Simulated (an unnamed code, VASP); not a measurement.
**MgSe: VASP beside the unnamed code**

```
CELL_PARAMETERS angstrom
0.01845 2.97984 2.95785
2.97984 0.01845 2.95785
2.99830 2.99830 0.00000
ATOMIC_POSITIONS crystal
Mg 0.00121 0.00121 0.99879
Se 0.24879 0.24879 0.25121
```

Change from the starting cell: strained cell.

Alike in both runs: functional PBEsol; k mesh 6 × 6 × 6; occupations gaussian, width 0.02 eV; no spin polarisation.

The unnamed code relaxed the structure, and its values are those at the end. VASP's run is a single point on that final structure, the one shown.

|  | VASP | unnamed code |
| --- | --- | --- |
| version | VASP 6.6.1 | unnamed code |
| potentials or method | VASP PAW PBE potentials, release 64 (Mg, Se) | scalar-relativistic, plane waves, PAW |
| plane-wave cutoff (eV) | 600 | 420 |
| valence electrons in the cell | 8 | 26 |

|  | VASP | unnamed code | unnamed code less VASP |
| --- | --- | --- | --- |
| gap on the k mesh at the Fermi level (eV) | 2.47 | 2.47 | -0.003 |
| least direct gap on the mesh (eV) | 2.47 | 2.47 | -0.003 |
| pressure (GPa) | -0.2 | -0.2 | 0.00 |

VASP's potentials were made for PBE, not for PBEsol. VASP's potentials hold 8 valence electrons a cell and the unnamed code's 26, so a difference there can come from the potentials and not from the codes. The unnamed code's warnings: stress scf threshold loose.

Time and hardware:

|  | VASP | unnamed code |
| --- | --- | --- |
| wall time | not given | 3.5 s |
| run on | 1 core | 4 threads |
| processor | Intel Xeon 8259CL | Arm Neoverse N1 |
| launch command | `mpirun -np 1 vasp_std > vasp.out` | `dft run input.yaml --threads 4 --pin off --max-ram 8192MiB --backend cpu --events-out ev --progress --plain --runs-dir out` |

Each time is that of a single run on a host shared with other jobs, which can slow it. The unnamed code's time covers its whole relaxation, of 2 steps. The unnamed code was a development build. These times show the scale of the cost.
